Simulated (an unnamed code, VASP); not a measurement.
**Sn in VASP and in the unnamed code**

```
Sn
1.0
    -1.72654    1.77555   -2.33834
    -1.72654   -1.77555    2.33834
    -1.43878   10.35736    5.06641
Sn
4
Direct
  0.70833 0.56250 0.87500
  0.20833 0.68750 0.12500
  0.37500 0.31250 0.37500
  0.54167 0.93750 0.62500
```

Alike in both runs: task single point; functional LDA; k mesh 16 × 16 × 4; occupations gaussian, width 0.15 eV; no spin polarisation.

```csv
,VASP,unnamed code
version,VASP 6.6.1,unnamed code
potentials or method,"VASP PAW LDA potentials, release 64 (Sn_d)","scalar-relativistic, plane waves, PAW"
plane-wave cutoff (eV),520,420
valence electrons in the cell,56,56
```

|  | VASP | unnamed code | unnamed code less VASP |
| --- | --- | --- | --- |
| gap on the k mesh at the Fermi level (eV) | none | none | - |
| pressure (GPa) | -4.8 | -4.7 | +0.02 |
| traceless stress, the component that is largest in VASP (GPa) | 0.30 | 0.30 | -0.002 |
| rms of the force components (eV/Å) | 0.065 | 0.065 | -0.0005 |

LDA's correlation is that of Perdew and Zunger in VASP and of Perdew and Wang (1992) in the unnamed code. Atom by atom the forces differ by 0.001 eV/Å (rms over components). A gap of «none» marks a metal or a gap that the smearing closes.

Run times:

|  | VASP | unnamed code |
| --- | --- | --- |
| wall time | not given | 60 s |
| run on | 4 cores (one MPI rank each) | 2 threads |
| processor | virtual AMD Turin | Intel Xeon at 2.7 GHz |
| launch command | `mpirun -np 4 vasp_std > vasp.out` | `dft run input.yaml --threads 2 --pin off --max-ram 5120MiB --backend cpu --events-out ev --progress --plain --runs-dir out` |

Each run was timed once on a shared host, so it is rough. A time includes anything else that the run computed. The unnamed code was a development build.
